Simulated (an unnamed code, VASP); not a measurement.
# One calculation of SnO2, two programs

```
Sn O
1.0
     4.34897    0.00000    0.00000
     0.00000    4.34897    0.00000
     0.00000    0.00000    3.06743
Sn O
2 4
Direct
  0.00000 0.00000 0.00000
  0.50000 0.50000 0.50000
  0.30556 0.30556 0.00000
  0.69444 0.69444 0.00000
  0.80556 0.19444 0.50000
  0.19444 0.80556 0.50000
```

Change from the starting cell: volume scaled by 0.8, PAW files.

Alike in both runs: task single point; functional r2SCAN; k mesh 7 × 7 × 10; occupations fermi-dirac, width 0.05 eV; no spin polarisation.

|  | VASP | unnamed code |
| --- | --- | --- |
| version | VASP 6.6.1 | unnamed code |
| potentials or method | VASP PAW PBE potentials, release 64 (Sn_d, O) | PAW with the unnamed code's default frozen-core files, scalar-relativistic |
| plane-wave cutoff (eV) | 520 | 500 |
| valence electrons in the cell | 52 | 52 |

VASP gave:

| Property | Result |
| --- | --- |
| gap on the k mesh at the Fermi level (eV) | 4.69 |
| pressure (GPa) | 80.2 |
| traceless stress, the component that is largest in VASP (GPa) | 0.51 |
| rms of the force components (eV/Å) | 0.008 |

What did the unnamed code give for the same quantities?

gap on the k mesh at the Fermi level (eV): 4.64; pressure (GPa): 77.3; traceless stress, the component that is largest in VASP (GPa): 0.02; rms of the force components (eV/Å): 0.001.

VASP's potentials were made for PBE, not for r2SCAN. Atom by atom the forces differ by 0.007 eV/Å (rms over components). Both programs put the cell under a high pressure, so it lies far from rest at this level.

Noted on VASP's run: the cell as given lies far from equilibrium.

Cost of the runs:

|  | VASP | unnamed code |
| --- | --- | --- |
| wall time | not given | 16 s |
| run on | 1 core | 2 threads |
| processor | Intel Xeon 6975P-C (Granite Rapids) | Arm Neoverse N1 |
| launch command | `mpirun -np 1 vasp_std > vasp.out` | `dft run input.yaml --threads 2 --pin off --max-ram 5120MiB --backend cpu --events-out ev --progress --plain --runs-dir out` |

Each time is that of a single run on a shared host, so it is rough. A time includes anything else that the run computed. The unnamed code was a development build. These times show the scale of the cost.
